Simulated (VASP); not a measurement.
# MgSi (Pmm2) in VASP: a series of runs

MgSi is run at these levels: r2SCAN; tasks: single point.

Everything below comes from runs of VASP 6.6.1. Logs are shortened: lines on timing, memory, paths and dates and some standing lists are left out, and cuts for length are marked.

## Step 1: The cell of the first run

The structure is orthorhombic, space group Pmm2 (No. 25). The conventional cell has a = 2.908 Å, b = 4.103 Å, c = 2.908 Å, α = 90.00°, β = 90.00°, γ = 90.00°. Mg (site symmetry mm2) has 8 Si at 2.81 to 3.01 Å and 4 Mg at 2.91 Å within 3.7 Å. Within 3.7 Å of Si (site symmetry mm2) lie 8 Mg at 2.81 to 3.01 Å and 4 Si at 2.91 Å.

## Step 2: Single point, r2SCAN

The input, POSCAR:

```
MgSi
1.0
    2.9083940000      0.0000000000      0.0000000000
    0.0000000000      2.9083940000      0.0000000000
    0.0000000000      0.0000000000      4.1034270000
Mg Si
1 1
Direct
   -0.0687664739      0.0000000000      0.0000000000
    0.5000000000      0.5000000000      0.5000000000
```

The input, INCAR.step1:

```
SYSTEM = MgSi
PREC     = Accurate       ! precision mode
ENCUT    = 520            ! plane-wave cutoff, eV
ISMEAR   = -1             ! smearing method
SIGMA    = 0.1            ! smearing width, eV
LREAL    = .False.        ! projectors in reciprocal space
LASPH    = .True.         ! aspherical terms in the spheres
NELM     = 80             ! most SCF steps
NBANDS   = 10             ! bands
GGA      = PE             ! functional
ALGO     = Normal         ! electronic algorithm
EDIFF    = 1E-4           ! SCF threshold, eV
LWAVE    = .True.         ! write WAVECAR
LCHARG   = .False.        ! write CHGCAR
```

The input, INCAR.step2:

```
SYSTEM = MgSi
PREC     = Accurate       ! precision mode
ENCUT    = 520            ! plane-wave cutoff, eV
EDIFF    = 1E-6           ! SCF threshold, eV
ISMEAR   = -1             ! smearing method
SIGMA    = 0.1            ! smearing width, eV
LREAL    = .False.        ! projectors in reciprocal space
LASPH    = .True.         ! aspherical terms in the spheres
NELM     = 80             ! most SCF steps
ALGO     = Normal         ! electronic algorithm
ISIF     = 2              ! what is computed and relaxed
LWAVE    = .False.        ! write WAVECAR
LCHARG   = .False.        ! write CHGCAR
METAGGA  = R2SCAN         ! meta-GGA
LMIXTAU  = .True.       
NBANDS   = 10             ! bands
ISTART   = 1
```

The input, KPOINTS:

```
regular mesh
0
Gamma
  9 9 7
  0 0 0
```

Potentials or basis: VASP PAW PBE potentials, release 64 (Mg, Si).

Started as:

```console
> cat potpaw_PBE.64/Mg/POTCAR potpaw_PBE.64/Si/POTCAR > POTCAR
> cp INCAR.step1 INCAR
> mpirun -np 1 vasp_std > vasp.out
> cp INCAR.step2 INCAR
> mpirun -np 1 vasp_std > vasp.out
```

OUTCAR:

```text
SYSTEM = MgSi
   PREC = Accurate
   ENCUT = 520
   EDIFF = 1E-6
   ISMEAR = -1
   LREAL = .False.
   LASPH = .True.
   NELM = 80
   ISIF = 2
   METAGGA = R2SCAN
   ISTART = 1

 ion  position               nearest neighbor table
   1  0.931  0.000  0.000-   2 2.81   2 2.81   2 2.81   2 2.81   2 3.01   2 3.01   2 3.01   2 3.01

   2  0.500  0.500  0.500-   1 2.81   1 2.81   1 2.81   1 2.81   1 3.01   1 3.01   1 3.01   1 3.01

  LATTYP: Found a simple tetragonal cell.
 ALAT       =     2.9083940000
 C/A-ratio  =     1.4108910278

  Lattice vectors:

 A1 = (   2.9083940000,   0.0000000000,   0.0000000000)
 A2 = (   0.0000000000,   2.9083940000,   0.0000000000)
 A3 = (   0.0000000000,   0.0000000000,   4.1034270000)

Analysis of symmetry for initial positions (statically):
=====================================================================
 Subroutine PRICEL returns:
 Original cell was already a primitive cell.

 Routine SETGRP: Setting up the symmetry group for a
 simple tetragonal supercell.

 Subroutine GETGRP returns: Found  4 space group operations
 (whereof  4 operations were pure point group operations)
 out of a pool of 16 trial point group operations.

The static configuration has the point symmetry C_2v.

Analysis of symmetry for dynamics (positions and initial velocities):
=====================================================================
 Subroutine PRICEL returns:
 Original cell was already a primitive cell.

 Routine SETGRP: Setting up the symmetry group for a
 simple tetragonal supercell.

 Subroutine GETGRP returns: Found  4 space group operations
 (whereof  4 operations were pure point group operations)
 out of a pool of 16 trial point group operations.

The dynamic configuration has the point symmetry C_2v.

 Subroutine INISYM returns: Found  4 space group operations
 (whereof  4 operations are pure point group operations),
 and found     1 'primitive' translations

----------------------------------------------------------------------------------------

                                     Primitive cell

  volume of cell :      34.7099

  direct lattice vectors                    reciprocal lattice vectors
     2.908394000  0.000000000  0.000000000     0.343832369  0.000000000  0.000000000
     0.000000000  2.908394000  0.000000000     0.000000000  0.343832369  0.000000000
     0.000000000  0.000000000  4.103427000     0.000000000  0.000000000  0.243698743

  length of vectors
     2.908394000  2.908394000  4.103427000     0.343832369  0.343832369  0.243698743

  position of ions in fractional coordinates (direct lattice)
     0.931233526  0.000000000  0.000000000
     0.500000000  0.500000000  0.500000000

  ion indices of the primitive-cell ions
   primitive index   ion index
                 1           1
                 2           2

----------------------------------------------------------------------------------------

 KPOINTS: regular mesh

Automatic generation of k-mesh.
 Grid dimensions read from file:
 generate k-points for:    9    9    7

 Generating k-lattice:

  Cartesian coordinates                     Fractional coordinates (reciprocal lattice)
     0.038203597  0.000000000  0.000000000     0.111111111  0.000000000  0.000000000
     0.000000000  0.038203597  0.000000000     0.000000000  0.111111111  0.000000000
     0.000000000  0.000000000  0.034814106     0.000000000  0.000000000  0.142857143

  Length of vectors
     0.038203597  0.038203597  0.034814106

  Shift w.r.t. Gamma in fractional coordinates (k-lattice)
     0.000000000  0.000000000  0.000000000

 Subroutine IBZKPT returns following result:
 ===========================================

 Found    100 irreducible k-points:

 Following reciprocal coordinates:
            Coordinates               Weight
  0.000000  0.000000  0.000000      1.000000
  0.111111  0.000000  0.000000      2.000000
  0.000000  0.111111  0.000000      2.000000
  0.222222  0.000000  0.000000      2.000000
  0.000000  0.222222  0.000000      2.000000
  0.333333  0.000000  0.000000      2.000000
[... 16 lines left out ...]
  0.444444  0.333333  0.000000      4.000000
 -0.333333  0.444444  0.000000      4.000000
 [... further k-points ...]
   k-points           NKPTS =    100   k-points in BZ     NKDIM =    100   number of bands    NBANDS=     10
   number of dos      NEDOS =    301   number of ions     NIONS =      2
   total plane-waves  NPLWV =  18432
   dimension x,y,z NGX =    24 NGY =   24 NGZ =   32
   dimension x,y,z NGXF=    48 NGYF=   48 NGZF=   64
   ions per type =               1   1
   NGX,Y,Z   is equivalent  to a cutoff of  13.72, 13.72, 12.96 a.u.
   NGXF,Y,Z  is equivalent  to a cutoff of  27.44, 27.44, 25.93 a.u.
 SYSTEM =  MgSi
   PREC   = accura    normal or accurate (medium, high low for compatibility)
   ISTART =      1    job   : 0-new  1-cont  2-samecut
   ICHARG =      0    charge: 1-file 2-atom 10-const
   ISPIN  =      1    spin polarized calculation?
   LNONCOLLINEAR =      F non collinear calculations
   LSORBIT =      F    spin-orbit coupling
   LASPH  =      T    aspherical Exc in radial PAW
   ENCUT  =  520.0 eV  38.22 Ry    6.18 a.u.   5.41  5.41  7.63*2*pi/ulx,y,z
   NELM   =     80;   NELMIN=  2; NELMDL=  0     # of ELM steps
   EDIFF  = 0.1E-05   stopping-criterion for ELM
   LREAL  =      F    real-space projection
   EDIFFG = 0.1E-04   stopping-criterion for IOM
   NSW    =      0    number of steps for IOM
   IBRION =     -1    ionic relax: 0-MD 1-quasi-New 2-CG
   NFREE  =      0    steps in history (QN), initial steepest desc. (CG)
   ISIF   =      2    stress and relaxation
   ISYM   =      2    0-nonsym 1-usesym 2-fastsym
   POTIM  = 0.5000    time-step for ionic-motion
   TEBEG  =    0.0;   TEEND  =   0.0 temperature during run
   PSTRESS=    0.0 pullay stress
   NELECT =       6.0000    total number of electrons
   NUPDOWN=      -1.0000    fix difference up-down
   EMIN   =  10.00;   EMAX   =-10.00  energy-range for DOS
   EFERMI =   0.00;   METHOD = LEGACY
   ISMEAR =    -1;   SIGMA  =   0.10  broadening in eV -4-tet -1-fermi 0-gaus
   EFERMI_NEDOS =   21; number of points for ismear=-14 and -15
   IALGO  =     38    algorithm
   IMIX   =      4    mixing-type and parameters
     AMIX     =   0.40;   BMIX     =  1.00
     AMIX_MAG =   1.60;   BMIX_MAG =  1.00
  volume/ion in A,a.u.               =      17.35       117.12
  Fermi-wavevector in a.u.,A,eV,Ry     =   0.911957  1.723348 11.315488  0.831665
  Thomas-Fermi vector in A             =   2.036296
   LORBIT       =      0    0 simple, 1 ext, 2 COOP (PROOUT), +10 PAW based schemes
   METAGGA = R2SCAN    functional components
   LHFCALC =     F    Hartree Fock is set to
   AEXX    =    0.0000 exact exchange contribution
   IVDW    =     0    specifies the selected vdW correction
   LEPSILON=     F    determine dielectric tensor
   LRPA    =     F    only Hartree local field effects (RPA)
 non-spin polarized calculation
  energy-cutoff  :      520.00
  volume of cell :       34.71
 maximum number of plane-waves:       950
 NGX is ok and might be reduce to    24
   NGX = 11   NGY = 11   NGZ = 15

 number of electron       6.0000000 magnetization

 Free energy of the ion-electron system (eV)
  ---------------------------------------------------
  ext. energy  EPLUGINS =         0.00000000
  ---------------------------------------------------
  free energy    TOTEN  =       -12.57289181 eV

  energy without entropy =      -12.54637770  energy(sigma->0) =      -12.55963476

 E-fermi :   6.0812     XC(G=0): -10.4788

 val. band max:        6.0487865097   @ k =  -0.2222   0.4444   0.4286
 cond. band min:       6.1854059657   @ k =  -0.1111   0.2222   0.4286
 fundamental gap:      0.1366194560
 Fermi energy:         6.0811759889

 k-point     1 :       0.0000    0.0000    0.0000
  band No.  band energies     occupation
      1      -5.7445      2.00000
      2       3.1006      2.00000
      3       5.2797      1.99934
      4      10.8215      0.00000
      5      10.8348      0.00000
      6      11.9312      0.00000
      7      15.3036      0.00000
      8      19.3806      0.00000
      9      19.5238      0.00000
     10      19.8709      0.00000

 k-point     2 :       0.1111    0.0000    0.0000
  band No.  band energies     occupation
      1      -5.5243      2.00000
      2       3.2951      2.00000
      3       5.4955      1.99429
      4       8.2581      0.00000
      5      11.0098      0.00000
      6      13.3624      0.00000
      7      16.7284      0.00000
      8      17.0004      0.00000
      9      18.5689      0.00000
     10      19.5868      0.00000

 k-point     3 :       0.0000    0.1111    0.0000
  band No.  band energies     occupation
      1      -5.5240      2.00000
      2       3.2953      2.00000
      3       5.4963      1.99425
      4       8.2486      0.00000
      5      11.0165      0.00000
      6      13.3851      0.00000
      7      16.6925      0.00000
      8      16.9391      0.00000
      9      18.5466      0.00000
     10      19.7436      0.00000

 k-point     4 :       0.2222    0.0000    0.0000
  band No.  band energies     occupation
      1      -4.8707      2.00000
      2       3.8682      2.00000
      3       5.1771      1.99976
      4       6.2265      0.37903
      5      11.5190      0.00000
      6      14.0051      0.00000
      7      14.1891      0.00000
      8      15.7771      0.00000
      9      20.1930      0.00000
     10      20.7348      0.00000
[... 222 lines left out ...]
 k-point    22 :       0.3333    0.3333    0.0000
  band No.  band energies     occupation
      1      -1.9023      2.00000
      2       3.7948      2.00000
      3       4.8701      1.99999
      4       6.4707      0.03988
      5       9.1454      0.00000
      6      11.1344      0.00000
      7      12.9345      0.00000
      8      13.2367      0.00000
      9      13.8248      0.00000
     10      16.4628      0.00000

 k-point    23 :       0.4444    0.3333    0.0000
  band No.  band energies     occupation
      1      -0.6275      2.00000
      2       2.1700      2.00000
      3       5.4073      1.99764
      4       7.4668      0.00000
      5       9.2163      0.00000
      6      10.5244      0.00000
      7      11.2692      0.00000
      8      12.6483      0.00000
      9      14.0220      0.00000
     10      16.2922      0.00000

 k-point    24 :      -0.3333    0.4444    0.0000
  band No.  band energies     occupation
      1      -0.6186      2.00000
      2       2.1463      2.00000
      3       5.4341      1.99691
      4       7.4783      0.00000
      5       9.2080      0.00000
      6      10.4811      0.00000
      7      11.1989      0.00000
      8      12.7178      0.00000
      9      14.1106      0.00000
     10      16.2523      0.00000

 [... further k-points ...]

------------------------ aborting loop because EDIFF is reached ----------------------------------------

  FORCE on cell =-STRESS in cart. coord.  units (eV):
  Direction    XX          YY          ZZ          XY          YZ          ZX
  --------------------------------------------------------------------------------------
  -------------------------------------------------------------------------------------
  Total        0.2490552      0.2869569     -1.0897461      0.0000000      0.0000000      0.0000000
  in kB       11.4961639     13.2456721    -50.3017063      0.0000000      0.0000000      0.0000000
  external PRESSURE =      -8.5199568 kB  Pullay stress =       0.0000000 kB

 VOLUME and BASIS-vectors are now :
 -----------------------------------------------------------------------------
  energy-cutoff  :      520.00
  volume of cell :       34.71
      direct lattice vectors                 reciprocal lattice vectors
     2.908394000  0.000000000  0.000000000     0.343832369  0.000000000  0.000000000
     0.000000000  2.908394000  0.000000000     0.000000000  0.343832369  0.000000000
     0.000000000  0.000000000  4.103427000     0.000000000  0.000000000  0.243698743

 POSITION                                       TOTAL-FORCE (eV/Angst)
 -----------------------------------------------------------------------------------
      2.70839      0.00000      0.00000         0.340355      0.000000      0.000000
      1.45420      1.45420      2.05171        -0.340355      0.000000      0.000000
 -----------------------------------------------------------------------------------
    total drift:                               -0.000138     -0.000000     -0.000000

  FREE ENERGIE OF THE ION-ELECTRON SYSTEM (eV)
  ---------------------------------------------------
  free  energy   TOTEN  =       -12.5728918128 eV

  energy  without entropy=      -12.5463777049  energy(sigma->0) =      -12.55963476
```

Wall time 47 s (1 thread of Intel Xeon Platinum 8488C (Sapphire Rapids), shared host); peak memory 0.18 GiB.

Results:

* Free energy: -12.5729 eV
* Pressure: -0.9 GPa
* Largest force: 0.340 eV/Å
* Band gap on the k mesh: zero (band 3 reaches 11.31 eV, above the bottom of band 4 at 4.93 eV)

Forces in eV/Å, atoms in the order of the input:
```
Mg   0.340  0.000  0.000
Si  -0.340  0.000  0.000
```

Caveat: the PAW data sets were made with another functional, which shifts forces and pressure a little.

## Step 3: Single point, r2SCAN

Edit POSCAR of step 2 so:

```diff
@@ -8,3 +8,3 @@
 Direct
-   -0.0687664739      0.0000000000      0.0000000000
+    0.0687664739      0.0000000000      0.0000000000
     0.5000000000      0.5000000000      0.5000000000
```

The input, INCAR.step1:

```
PREC = Accurate ; ENCUT = 520
ISMEAR = -1 ; SIGMA = 0.1
LREAL = False ; LASPH = True
NELM = 80 ; NBANDS = 10
GGA = PE ; ALGO = Normal
EDIFF = 1E-4 ; LWAVE = True
LCHARG = False
```

The input, INCAR.step2:

```
PREC = Accurate ; ENCUT = 520
EDIFF = 1E-6 ; ISMEAR = -1
SIGMA = 0.1 ; LREAL = False
LASPH = True ; NELM = 80
ALGO = Normal ; ISIF = 2
LWAVE = False ; LCHARG = True
METAGGA = R2SCAN ; LMIXTAU = True
LELF = True ; LVHAR = True
NBANDS = 10 ; ISTART = 1
```

The input, KPOINTS:

```
Automatic mesh
0
Gamma
  9 9 7
```

Potentials or basis: VASP PAW PBE potentials, release 64 (Mg, Si).

Started as:

```console
> cat potpaw_PBE.64/Mg/POTCAR potpaw_PBE.64/Si/POTCAR > POTCAR
> cp INCAR.step1 INCAR
> mpirun -np 1 vasp_std > vasp.out
> cp INCAR.step2 INCAR
> mpirun -np 1 vasp_std > vasp.out
```

It took 53 s on 1 thread of Intel Xeon Platinum 8488C (Sapphire Rapids), shared host; peak memory 0.18 GiB.

It converged, with:

```yaml
Free_energy: -12.5729 eV
Pressure: -0.9 GPa
Largest_force: 0.340 eV/Å
Band_gap_on_the_k_mesh: zero (band 3 reaches 11.31 eV, above the bottom of band 4 at 4.93 eV)
```

Forces on the atoms (eV/Å):
```
Mg  -0.340  0.000  0.000
Si   0.340  0.000  0.000
```

Stress tensor (GPa, compression positive):
```
 1.15  0.00  0.00
 0.00  1.32  0.00
 0.00  0.00 -5.03
```

Levels at points of the mesh, in eV from the Fermi level:
```tsv
k point	band 1	band 2	band 3	band 4	band 5	band 6	band 7	band 8
(0.00, 0.00, 0.00)	-11.83	-2.98	-0.80	4.74	4.75	5.85	9.22	13.30
```

Caveat: the PAW data sets were made with another functional, which shifts forces and pressure a little.
